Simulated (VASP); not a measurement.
# Ge2Sb2Te5 (P-3m1) in VASP: further runs

Ge2Sb2Te5 is run at these levels: LDA; tasks: single point.

Program: VASP 6.6.1. These are calculated values, not measurements. Logs are shortened: lines on timing, memory, paths and dates and some standing lists are left out, and cuts for length are marked.

### 1 The cell of the first run

Symmetry: P-3m1, No. 164, trigonal system. Conventional cell: a = 4.135 Å, b = 4.135 Å, c = 17.335 Å, α = 90.00°, β = 90.00°, γ = 120.00°. Ge (site symmetry 3m) has 3 Te at 2.79 Å and 3 Ge at 2.90 Å within 3.7 Å. Within 3.9 Å of Sb (site symmetry 3m) lie 6 Te at 2.95 to 3.11 Å. Within 4.2 Å of Te (site symmetry -3m) lie 6 Sb at 3.11 Å and 6 Te at 4.13 Å. Te (site symmetry 3m) has 3 Sb at 2.95 Å and 3 Te at 3.58 Å within 3.9 Å. Within 3.7 Å of Te (site symmetry 3m) lie 3 Ge at 2.79 Å and 3 Te at 3.58 Å.

### 2 Single point, LDA

Input file INCAR:

```
ALGO = Normal
EDIFF = 1E-6
ENCUT = 500
GGA = CA
GGA_COMPAT = F
ISIF = 2
ISMEAR = 0
LASPH = T
LCHARG = T
LELF = T
LREAL = F
LVHAR = T
LWAVE = F
NBANDS = 44
NELM = 120
PREC = Accurate
SIGMA = 0.05
```

Input file KPOINTS:

```
k-points
0
Gamma
  10 10 2
```

Input file POSCAR:

```
Ge2Sb2Te5
1.0
    4.1349400957      0.0000000000      0.0000000000
   -2.0674700478      3.5809631660      0.0000000000
    0.0000000000      0.0000000000     17.3354223344
Ge Sb Te
2 2 5
Direct
    0.3333333333      0.6666666667      0.4525887691
    0.6666666667      0.3333333333      0.5474112309
    0.3333333333      0.6666666667      0.1149472102
    0.6666666667      0.3333333333      0.8850527898
    0.0000000000      0.0000000000      0.0000000000
    0.3333333333      0.6666666667      0.7847686749
    0.6666666667      0.3333333333      0.2152313251
    0.0000000000      0.0000000000      0.3691829141
    0.0000000000      0.0000000000      0.6308170859
```

Potentials or basis: VASP PAW LDA potentials, release 64 (Ge_d, Sb, Te).

Started as:

```sh
> cat potpaw_LDA.64/Ge_d/POTCAR potpaw_LDA.64/Sb/POTCAR potpaw_LDA.64/Te/POTCAR > POTCAR
> mpirun -np 1 vasp_std > vasp.out
```

OUTCAR:

```text
EDIFF = 1E-6
   ENCUT = 500
   GGA = CA
   ISIF = 2
   ISMEAR = 0
   LASPH = T
   LREAL = F
   NELM = 120
   PREC = Accurate

 ion  position               nearest neighbor table
   1  0.333  0.667  0.453-   8 2.79   8 2.79   8 2.79   2 2.90   2 2.90   2 2.90
   2  0.667  0.333  0.547-   9 2.79   9 2.79   9 2.79   1 2.90   1 2.90   1 2.90
   3  0.333  0.667  0.115-   7 2.95   7 2.95   7 2.95   5 3.11   5 3.11   5 3.11
   4  0.667  0.333  0.885-   6 2.95   6 2.95   6 2.95   5 3.11   5 3.11   5 3.11
   5  0.000  0.000  0.000-   3 3.11   4 3.11   3 3.11   4 3.11   4 3.11   3 3.11
   6  0.333  0.667  0.785-   4 2.95   4 2.95   4 2.95   9 3.58   9 3.58   9 3.58
   7  0.667  0.333  0.215-   3 2.95   3 2.95   3 2.95   8 3.58   8 3.58   8 3.58
   8  0.000  0.000  0.369-   1 2.79   1 2.79   1 2.79   7 3.58   7 3.58   7 3.58
   9  0.000  0.000  0.631-   2 2.79   2 2.79   2 2.79   6 3.58   6 3.58   6 3.58

  LATTYP: Found a hexagonal cell.
 ALAT       =     4.1349400957
 C/A-ratio  =     4.1924240577

  Lattice vectors:

 A1 = (   4.1349400957,   0.0000000000,   0.0000000000)
 A2 = (  -2.0674700478,   3.5809631660,   0.0000000000)
 A3 = (   0.0000000000,   0.0000000000,  17.3354223344)

Analysis of symmetry for initial positions (statically):
=====================================================================
 Subroutine PRICEL returns:
 Original cell was already a primitive cell.

 Routine SETGRP: Setting up the symmetry group for a
 hexagonal supercell.

 Subroutine GETGRP returns: Found 12 space group operations
 (whereof 12 operations were pure point group operations)
 out of a pool of 24 trial point group operations.

The static configuration has the point symmetry D_3d.

Analysis of symmetry for dynamics (positions and initial velocities):
=====================================================================
 Subroutine PRICEL returns:
 Original cell was already a primitive cell.

 Routine SETGRP: Setting up the symmetry group for a
 hexagonal supercell.

 Subroutine GETGRP returns: Found 12 space group operations
 (whereof 12 operations were pure point group operations)
 out of a pool of 24 trial point group operations.

The dynamic configuration has the point symmetry D_3d.

 Subroutine INISYM returns: Found 12 space group operations
 (whereof 12 operations are pure point group operations),
 and found     1 'primitive' translations

----------------------------------------------------------------------------------------

                                     Primitive cell

  volume of cell :     256.6868

  direct lattice vectors                    reciprocal lattice vectors
     4.134940096  0.000000000  0.000000000     0.241841472  0.139627239  0.000000000
    -2.067470048  3.580963166  0.000000000     0.000000000  0.279254478  0.000000000
     0.000000000  0.000000000 17.335422334     0.000000000  0.000000000  0.057685355

  length of vectors
     4.134940096  4.134940096 17.335422334     0.279254478  0.279254478  0.057685355

  position of ions in fractional coordinates (direct lattice)
     0.333333333  0.666666667  0.452588769
     0.666666667  0.333333333  0.547411231
     0.333333333  0.666666667  0.114947210
     0.666666667  0.333333333  0.885052790
     0.000000000  0.000000000  0.000000000
     0.333333333  0.666666667  0.784768675
     0.666666667  0.333333333  0.215231325
     0.000000000  0.000000000  0.369182914
     0.000000000  0.000000000  0.630817086

  ion indices of the primitive-cell ions
   primitive index   ion index
                 1           1
                 2           2
                 3           3
                 4           4
                 5           5
                 6           6
                 7           7
                 8           8
                 9           9

----------------------------------------------------------------------------------------

 KPOINTS: k-points

Automatic generation of k-mesh.
 Grid dimensions read from file:
 generate k-points for:   10   10    2

 Generating k-lattice:

  Cartesian coordinates                     Fractional coordinates (reciprocal lattice)
     0.024184147  0.013962724  0.000000000     0.100000000 -0.000000000  0.000000000
     0.000000000  0.027925448  0.000000000     0.000000000  0.100000000  0.000000000
     0.000000000  0.000000000  0.028842678     0.000000000  0.000000000  0.500000000

  Length of vectors
     0.027925448  0.027925448  0.028842678

  Shift w.r.t. Gamma in fractional coordinates (k-lattice)
     0.000000000  0.000000000  0.000000000

 Subroutine IBZKPT returns following result:
 ===========================================

 Found     28 irreducible k-points:

 Following reciprocal coordinates:
            Coordinates               Weight
  0.000000  0.000000  0.000000      1.000000
  0.100000  0.000000  0.000000      6.000000
  0.200000  0.000000  0.000000      6.000000
  0.300000  0.000000  0.000000      6.000000
  0.400000  0.000000  0.000000      6.000000
  0.500000  0.000000  0.000000      3.000000
[... 16 lines left out ...]
  0.300000  0.100000  0.500000     12.000000
  0.400000  0.100000  0.500000     12.000000
 [... further k-points ...]
   k-points           NKPTS =     28   k-points in BZ     NKDIM =     28   number of bands    NBANDS=     44
   number of dos      NEDOS =    301   number of ions     NIONS =      9
   total plane-waves  NPLWV = 113400
   dimension x,y,z NGX =    30 NGY =   30 NGZ =  126
   dimension x,y,z NGXF=    60 NGYF=   60 NGZF=  252
   ions per type =               2   2   5
   NGX,Y,Z   is equivalent  to a cutoff of  12.06, 12.06, 12.08 a.u.
   NGXF,Y,Z  is equivalent  to a cutoff of  24.12, 24.12, 24.17 a.u.
 SYSTEM =  unknown system
   PREC   = accura    normal or accurate (medium, high low for compatibility)
   ISTART =      0    job   : 0-new  1-cont  2-samecut
   ICHARG =      2    charge: 1-file 2-atom 10-const
   ISPIN  =      1    spin polarized calculation?
   LNONCOLLINEAR =      F non collinear calculations
   LSORBIT =      F    spin-orbit coupling
   LASPH  =      T    aspherical Exc in radial PAW
   ENCUT  =  500.0 eV  36.75 Ry    6.06 a.u.   7.54  7.54 31.61*2*pi/ulx,y,z
   NELM   =    120;   NELMIN=  2; NELMDL= -5     # of ELM steps
   EDIFF  = 0.1E-05   stopping-criterion for ELM
   LREAL  =      F    real-space projection
   EDIFFG = 0.1E-04   stopping-criterion for IOM
   NSW    =      0    number of steps for IOM
   IBRION =     -1    ionic relax: 0-MD 1-quasi-New 2-CG
   NFREE  =      0    steps in history (QN), initial steepest desc. (CG)
   ISIF   =      2    stress and relaxation
   ISYM   =      2    0-nonsym 1-usesym 2-fastsym
   POTIM  = 0.5000    time-step for ionic-motion
   TEBEG  =    0.0;   TEEND  =   0.0 temperature during run
   PSTRESS=    0.0 pullay stress
   NELECT =      68.0000    total number of electrons
   NUPDOWN=      -1.0000    fix difference up-down
   EMIN   =  10.00;   EMAX   =-10.00  energy-range for DOS
   EFERMI =   0.00;   METHOD = LEGACY
   ISMEAR =     0;   SIGMA  =   0.05  broadening in eV -4-tet -1-fermi 0-gaus
   EFERMI_NEDOS =   21; number of points for ismear=-14 and -15
   IALGO  =     38    algorithm
   IMIX   =      4    mixing-type and parameters
     AMIX     =   0.40;   BMIX     =  1.00
     AMIX_MAG =   1.60;   BMIX_MAG =  1.00
  volume/ion in A,a.u.               =      28.52       192.47
  Fermi-wavevector in a.u.,A,eV,Ry     =   1.051421  1.986898 15.041051  1.105486
  Thomas-Fermi vector in A             =   2.186463
   LORBIT       =      0    0 simple, 1 ext, 2 COOP (PROOUT), +10 PAW based schemes
   GGA     = CA    functional components
   LHFCALC =     F    Hartree Fock is set to
   AEXX    =    0.0000 exact exchange contribution
   IVDW    =     0    specifies the selected vdW correction
   LEPSILON=     F    determine dielectric tensor
   LRPA    =     F    only Hartree local field effects (RPA)
 non-spin polarized calculation
 Gauss-broadening in eV      SIGMA  =   0.05
  energy-cutoff  :      500.00
  volume of cell :      256.69
 maximum number of plane-waves:      6557
   NGX = 15   NGY = 15   NGZ = 63

 number of electron      67.9999994 magnetization

 Free energy of the ion-electron system (eV)
  ---------------------------------------------------
  ext. energy  EPLUGINS =         0.00000000
  ---------------------------------------------------
  free energy    TOTEN  =       -39.76513375 eV

  energy without entropy =      -39.76423493  energy(sigma->0) =      -39.76468434

 E-fermi :   6.9491     XC(G=0):  -9.9113

 val. band max:        6.8446543172   @ k =   0.1000   0.0000   0.0000
 cond. band min:       6.9569379550   @ k =   0.5000   0.0000   0.5000
 fundamental gap:      0.1122836378
 Fermi energy:         6.9491147712

 k-point     1 :       0.0000    0.0000    0.0000
  band No.  band energies     occupation
      1     -18.2781      2.00000
      2     -18.2781      2.00000
      3     -18.2434      2.00000
      4     -18.2434      2.00000
      5     -18.2311      2.00000
      6     -18.2037      2.00000
[... 36 lines left out ...]
     43       8.8042      0.00000
     44       9.3253      0.00000

 k-point     2 :       0.1000    0.0000    0.0000
  band No.  band energies     occupation
      1     -18.2778      2.00000
      2     -18.2765      2.00000
      3     -18.2432      2.00000
      4     -18.2421      2.00000
      5     -18.2304      2.00000
      6     -18.2045      2.00000
[... 36 lines left out ...]
     43       9.2145      0.00000
     44       9.6047      0.00000

 k-point     3 :       0.2000    0.0000    0.0000
  band No.  band energies     occupation
      1     -18.2769      2.00000
      2     -18.2720      2.00000
      3     -18.2430      2.00000
      4     -18.2385      2.00000
      5     -18.2283      2.00000
      6     -18.2068      2.00000
[... 976 lines left out ...]
     43      10.1930      0.00000
     44      10.4480      0.00000

 k-point    24 :       0.4000    0.1000    0.5000
  band No.  band energies     occupation
      1     -18.2754      2.00000
      2     -18.2523      2.00000
      3     -18.2392      2.00000
      4     -18.2266      2.00000
      5     -18.2241      2.00000
      6     -18.2192      2.00000
[... 36 lines left out ...]
     43      10.0495      0.00000
     44      10.5699      0.00000

 [... further k-points ...]

------------------------ aborting loop because EDIFF is reached ----------------------------------------

  FORCE on cell =-STRESS in cart. coord.  units (eV):
  Direction    XX          YY          ZZ          XY          YZ          ZX
  --------------------------------------------------------------------------------------
  -------------------------------------------------------------------------------------
  Total        0.1415104      0.1415104      0.1074892      0.0000000      0.0000000      0.0000000
  in kB        0.8832738      0.8832738      0.6709215      0.0000000      0.0000000      0.0000000
  external PRESSURE =       0.8124897 kB  Pullay stress =       0.0000000 kB

 VOLUME and BASIS-vectors are now :
 -----------------------------------------------------------------------------
  energy-cutoff  :      500.00
  volume of cell :      256.69
      direct lattice vectors                 reciprocal lattice vectors
     4.134940096  0.000000000  0.000000000     0.241841472  0.139627239  0.000000000
    -2.067470048  3.580963166  0.000000000     0.000000000  0.279254478  0.000000000
     0.000000000  0.000000000 17.335422334     0.000000000  0.000000000  0.057685355

 POSITION                                       TOTAL-FORCE (eV/Angst)
 -----------------------------------------------------------------------------------
     -0.00000      2.38731      7.84582        -0.000000      0.000000     -0.104735
      2.06747      1.19365      9.48960        -0.000000      0.000000      0.104735
     -0.00000      2.38731      1.99266         0.000000     -0.000000     -0.046248
      2.06747      1.19365     15.34276        -0.000000      0.000000      0.046248
      0.00000      0.00000      0.00000         0.000000      0.000000      0.000000
     -0.00000      2.38731     13.60430        -0.000000      0.000000     -0.065534
      2.06747      1.19365      3.73113         0.000000      0.000000      0.065534
      0.00000      0.00000      6.39994         0.000000     -0.000000      0.050568
      0.00000      0.00000     10.93548         0.000000      0.000000     -0.050568
 -----------------------------------------------------------------------------------
    total drift:                                0.000000      0.000000      0.000000

  FREE ENERGIE OF THE ION-ELECTRON SYSTEM (eV)
  ---------------------------------------------------
  free  energy   TOTEN  =       -39.7651337543 eV

  energy  without entropy=      -39.7642349302  energy(sigma->0) =      -39.76468434
```

It took 7.3 min on 1 thread of Oxide Virtual Turin-like, shared host; peak memory 0.39 GiB.

What came out:

- Free energy: -39.7651 eV
- Pressure: 0.1 GPa
- Largest force: 0.105 eV/Å
- Band gap on the k mesh: zero (bands 34 and 35 overlap by 0.03 eV)

Forces in eV/Å, atoms in the order of the input:
```
Ge   0.000  0.000 -0.105
Ge   0.000  0.000  0.105
Sb   0.000  0.000 -0.046
Sb   0.000  0.000  0.046
Te   0.000  0.000  0.000
Te   0.000  0.000 -0.066
Te   0.000  0.000  0.066
Te   0.000  0.000  0.051
Te   0.000  0.000 -0.051
```

Caveat: spin-orbit coupling is left out, which moves the levels of the heavy elements.

### 3 Single point, LDA

Input file INCAR:

```
PREC = Accurate
ENCUT = 500
EDIFF = 1E-6
ISMEAR = 0
SIGMA = 0.05
LREAL = F
LASPH = T
NELM = 120
ALGO = Normal
ISIF = 2
LWAVE = F
LCHARG = F
GGA = CA
NBANDS = 44
GGA_COMPAT = F
```

Input file KPOINTS:

```
Automatic mesh
0
Gamma
  10 10 2
```

Edit POSCAR of step 2 so:

```diff
@@ -8,6 +8,6 @@
 Direct
-    0.3333333333      0.6666666667      0.4525887691
-    0.6666666667      0.3333333333      0.5474112309
-    0.3333333333      0.6666666667      0.1149472102
-    0.6666666667      0.3333333333      0.8850527898
+    0.3333333333      0.6666666667      0.4514350620
+    0.6666666667      0.3333333333      0.5485649380
+    0.3333333333      0.6666666667      0.1161009173
+    0.6666666667      0.3333333333      0.8838990827
     0.0000000000      0.0000000000      0.0000000000
```

Potentials or basis: VASP PAW LDA potentials, release 64 (Ge_d, Sb, Te).

Started as:

```sh
> cat potpaw_LDA.64/Ge_d/POTCAR potpaw_LDA.64/Sb/POTCAR potpaw_LDA.64/Te/POTCAR > POTCAR
> mpirun -np 1 vasp_std > vasp.out
```

It took 5.4 min on 1 thread of Oxide Virtual Turin-like, shared host; peak memory 0.39 GiB.

The run converged. Its results:

```
Free energy            : -39.7608 eV
Pressure               : 0.2 GPa
Largest force          : 0.250 eV/Å
Band gap on the k mesh : 0.02 eV (least direct gap 0.26 eV)
```

Forces in eV/Å, atoms in the order of the input:
```
Ge   0.000  0.000  0.024
Ge   0.000  0.000 -0.024
Sb   0.000  0.000 -0.250
Sb   0.000  0.000  0.250
Te   0.000  0.000  0.000
Te   0.000  0.000 -0.182
Te   0.000  0.000  0.182
Te   0.000  0.000 -0.022
Te   0.000  0.000  0.022
```

Levels at points of the mesh, in eV from the valence-band top:
```tsv
k point	band 32	band 33	band 34	band 35	band 36	band 37
(0.00, 0.00, 0.00)	-1.23	-0.20	0.00	0.26	0.26	0.39
(0.50, 0.00, 0.00)	-1.67	-1.60	-1.22	0.25	0.61	0.72
(0.00, 0.00, 0.50)	-1.24	-0.15	0.00	0.39	0.41	0.41
(0.50, 0.00, 0.50)	-2.27	-1.56	-0.76	0.02	0.68	1.06
```

Caveat: spin-orbit coupling is left out, which moves the levels of the heavy elements.

The gap in the log of VASP goes by the Fermi energy; the results here count the filled bands.